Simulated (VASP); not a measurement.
Here is a VASP 6.6.1 calculation.

File POSCAR:

```
Lu
1.0
    3.1747185082      0.0000000000      0.0000000000
    0.0000000000      3.1747185082      0.0000000000
    0.0000000000      0.0000000000      3.1747185082
Lu
1
Direct
    0.0000000000      0.0000000000      0.0000000000
```

INCAR.step1

```
PREC = Accurate
ENCUT = 520
ISMEAR = -1
SIGMA = 0.1
LREAL = F
LASPH = T
NELM = 100
NBANDS = 18
GGA = PE
ALGO = Normal
EDIFF = 1E-4
LWAVE = T
LCHARG = F
```

File INCAR.step2:

```
PREC = Accurate
ENCUT = 520
EDIFF = 1E-6
ISMEAR = -1
SIGMA = 0.1
LREAL = F
LASPH = T
NELM = 100
ALGO = Normal
ISIF = 2
LWAVE = F
LCHARG = T
METAGGA = R2SCAN
LMIXTAU = T
LELF = T
LVHAR = T
NBANDS = 18
ISTART = 1
```

Contents of KPOINTS:

```
Automatic mesh
0
Gamma
  10 10 10
```

Potentials or basis: VASP PAW PBE potentials, release 64 (Lu).

Launch:

```bash
$ cat potpaw_PBE.64/Lu/POTCAR > POTCAR
$ cp INCAR.step1 INCAR
$ mpirun -np 1 vasp_std > vasp.out
$ cp INCAR.step2 INCAR
$ mpirun -np 1 vasp_std > vasp.out
```

Problem. Predict the pressure.

Solution. 0.0 GPa.

Problem. Predict the band gap on the k mesh.

Solution. Zero (an odd number of electrons rules out a gap without spin polarisation).

Caveat: the PAW data sets were made with another functional, which shifts forces and pressure a little; spin-orbit coupling is left out, which moves the levels of the heavy elements.

The r2SCAN single point behind this took 2.3 min (wall time) on one MPI rank of Intel Xeon 8259CL. The host was shared with other jobs, which can slow a run.
